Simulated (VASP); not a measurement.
Set up this calculation in VASP 6.6.1, as the native input.

```
Task                   : single point
Functional             : PBEsol
Potentials or basis    : VASP PAW PBE potentials, release 64 (Mo_sv)
Cutoff                 : 520 eV
k mesh                 : 22 × 22 × 22
Occupations            : gaussian, width 0.15 eV
Spin                   : no spin polarisation
Dipole correction      : no
Further INCAR settings : ALGO = Fast; EDIFF = 1e-07; NBANDS = 13
```

The structure of Mo lies in POSCAR:

```
Mo
1.0
   -1.7084625000      1.5710000000      1.5710000000
    1.7084625000     -1.5710000000      1.5710000000
    1.7084625000      1.5710000000     -1.5710000000
Mo
1
Direct
    0.0000000000      0.0000000000      0.0000000000
```

This cell differs from its parent crystal: strain +0.0875 x Voigt [1, 0, 0, 0, 0, 0].

These files were run (other wordings do the same):

INCAR

```
PREC = Accurate
ENCUT = 520
EDIFF = 1E-7
ISMEAR = 0
SIGMA = 0.15
LREAL = False
LASPH = True
NELM = 80
ALGO = Fast
ISIF = 2
LWAVE = False
LCHARG = True
GGA = PS
LELF = True
LVHAR = True
NBANDS = 13
```

KPOINTS

```
Automatic mesh
0
Gamma
  22 22 22
```

Potentials or basis: VASP PAW PBE potentials, release 64 (Mo_sv).

Run with:

```sh
$ cat potpaw_PBE.64/Mo_sv/POTCAR > POTCAR
$ mpirun -np 1 vasp_std > vasp.out
```

It gave:

The pressure is -20.7 GPa and the band gap on the k mesh is zero (bands 7 and 8 overlap by 4.32 eV).

Caveat: the cell differs from its parent crystal (strain +0.0875 x Voigt [1, 0, 0, 0, 0, 0]); the stress differs along the axes, from -33 to -14 GPa; the PAW data sets were made with another functional, which shifts forces and pressure a little.

Wall time 2.1 min on 1 thread of AMD EPYC 9R45 96-Core Processor (Zen 5), on a shared host, peak memory 0.25 GiB.
